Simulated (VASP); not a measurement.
The system is SrO.

```xyz
4
Lattice="4.2902 0.0000 0.0000 -2.1451 3.7154 0.0000 0.0000 0.0000 5.1846" Properties=species:S:1:pos:R:3 pbc="T T T"
Sr    0.0000    2.4769    1.2962
Sr    2.1451    1.2385    3.8885
O     2.1451    1.2385    1.2962
O     0.0000    2.4769    3.8885
```

| Item | Value |
| --- | --- |
| Program | VASP 6.6.1 |
| Task | relaxation of cell and atoms |
| Functional | LDA |
| Potentials or basis | VASP PAW LDA potentials, release 64 (Sr_sv, O) |
| Cutoff | 600 eV |
| k mesh | 6 × 6 × 4 |
| Occupations | fermi-dirac, width 0.02 eV |
| Spin | no spin polarisation |

At the start: pressure -4.8 GPa; volume 20.66 Å³/atom.

How do energy, volume and symmetry change on relaxing?

Over 9 steps the energy falls by 21.6 meV/atom and the volume is 19.32 Å³/atom (-6.5 %); space group P6_3/mmc (No. 194, to 0.1 Å) before and after.

Step by step:
| step | energy change (eV) | largest force (eV/Å) | pressure (GPa) | volume (Å³) |
| --- | --- | --- | --- | --- |
| 1 | 0.0000 | 0.0000 | -4.84 | 82.64 |
| 2 | -0.0733 | 0.0000 | 2.22 | 75.39 |
| 3 | -0.0863 | 0.0000 | 0.00 | 77.30 |
| 4 | -0.0863 | 0.0000 | -0.11 | 77.40 |
| 5 | -0.0863 | 0.0000 | -0.12 | 77.39 |
| 6 | -0.0863 | 0.0000 | -0.11 | 77.39 |
| 7 | -0.0863 | 0.0000 | -0.08 | 77.35 |
| 8 | -0.0863 | 0.0000 | 0.04 | 77.25 |
| 9 | -0.0863 | 0.0000 | 0.02 | 77.28 |

Final structure:
```
CELL_PARAMETERS angstrom
4.19912 0.00000 0.00000
-2.09956 3.63654 0.00000
0.00000 0.00000 5.06084
ATOMIC_POSITIONS crystal
Sr 0.33333 0.66667 0.25000
Sr 0.66667 0.33333 0.75000
O 0.66667 0.33333 0.25000
O 0.33333 0.66667 0.75000
```

Cost: the LDA cell relaxation behind this (4 atoms in its input) took 89 s of wall time on one MPI rank of Intel Xeon 6975P-C (Granite Rapids). Launch command: `mpirun -np 1 vasp_std > vasp.out`. The host was shared with other jobs.
